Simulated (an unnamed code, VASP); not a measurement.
**La2O3: VASP beside the unnamed code**

The input INCAR:

```
SYSTEM = La2O3
ALGO     = Normal         ! electronic algorithm
EDIFF    = 1E-6           ! SCF threshold, eV
ENCUT    = 600            ! plane-wave cutoff, eV
GGA      = PS             ! functional
GGA_COMPAT= .FALSE.      
ISIF     = 2              ! what is computed and relaxed
ISMEAR   = 0              ! smearing method
LASPH    = .TRUE.         ! aspherical terms in the spheres
LCHARG   = .FALSE.        ! write CHGCAR
LMAXMIX  = 6              ! l up to which the mixer works
LREAL    = .FALSE.        ! projectors in reciprocal space
LWAVE    = .FALSE.        ! write WAVECAR
NBANDS   = 96             ! bands
NELM     = 200            ! most SCF steps
PREC     = Accurate       ! precision mode
SIGMA    = 0.02           ! smearing width, eV
```

File KPOINTS:

```
k-points
0
G
  3 3 2
  0 0 0
```

POSCAR

```
La2O3
1.0
   12.5335605579      0.0000000012      0.0000000000
   -3.1333901390      5.4271909206      0.0000000000
    0.0000000000      0.0000000000      6.5995320000
La O
8 12
Direct
    0.1666666667      0.6666666667      0.2500000000
    0.3333333333      0.3333333333      0.2500000000
    0.1666666667      0.6666666667      0.7500000000
    0.3333333333      0.3333333333      0.7500000000
    0.6666666667      0.6666666667      0.2500000000
    0.8333333333      0.3333333333      0.2500000000
    0.6666666667      0.6666666667      0.7500000000
    0.8333333333      0.3333333333      0.7500000000
    0.2459930000      0.4919860000      0.0000000000
    0.0000000000      0.5080140000      0.0000000000
    0.2540070000      0.0000000000      0.0000000000
    0.2459930000      0.4919860000      0.5000000000
    0.0000000000      0.5080140000      0.5000000000
    0.2540070000      0.0000000000      0.5000000000
    0.7459930000      0.4919860000      0.0000000000
    0.5000000000      0.5080140000      0.0000000000
    0.7540070000      0.0000000000      0.0000000000
    0.7459930000      0.4919860000      0.5000000000
    0.5000000000      0.5080140000      0.5000000000
    0.7540070000      0.0000000000      0.5000000000
```

Input for the unnamed code:

```yaml
crystal:
  lattice:
    - [6.26678028, 0.0, 0.0]
    - [-3.13339014, 5.42719092, 0.0]
    - [0.0, 0.0, 3.299766]
  atoms:
    - { symbol: La, position: [0.3333333333333333, 0.6666666666666666, 0.5] }
    - { symbol: La, position: [0.6666666666666666, 0.3333333333333333, 0.5] }
    - { symbol: O, position: [0.491986, 0.491986, 0.0] }
    - { symbol: O, position: [0.0, 0.508014, 0.0] }
    - { symbol: O, position: [0.508014, 0.0, 0.0] }
  supercell: [2, 1, 2]
basis:
  ecutwfc: 420.0
kpoints:
  mp_grid:
    grid: [3, 3, 2]
hamiltonian:
  xc: pbesol
scf:
  convergence:
    dr2_threshold: 1.0e-09
  occupations:
    method: gaussian
    width: 0.02
output:
  eigenvalues: true
```

Alike in both runs: task single point; functional PBEsol; k mesh 3 × 3 × 2; occupations gaussian, width 0.02 eV; no spin polarisation.

|  | VASP | unnamed code |
| --- | --- | --- |
| version | VASP 6.6.1 | unnamed code |
| potentials or method | VASP PAW PBE potentials, release 64 (La, O), cutoff 600 eV | plane waves, PAW |
| valence electrons in the cell | 160 | 160 |

|  | VASP | unnamed code | unnamed code less VASP |
| --- | --- | --- | --- |
| gap on the k mesh at the Fermi level (eV) | 1.46 | 1.46 | -0.004 |

VASP's potentials were made for PBE, not for PBEsol. The functional is the same, so the differences come from potentials, cutoffs and numerics.

The k mesh is coarse, so the values compare programs but aren't converged. Neither program's run includes spin-orbit coupling.
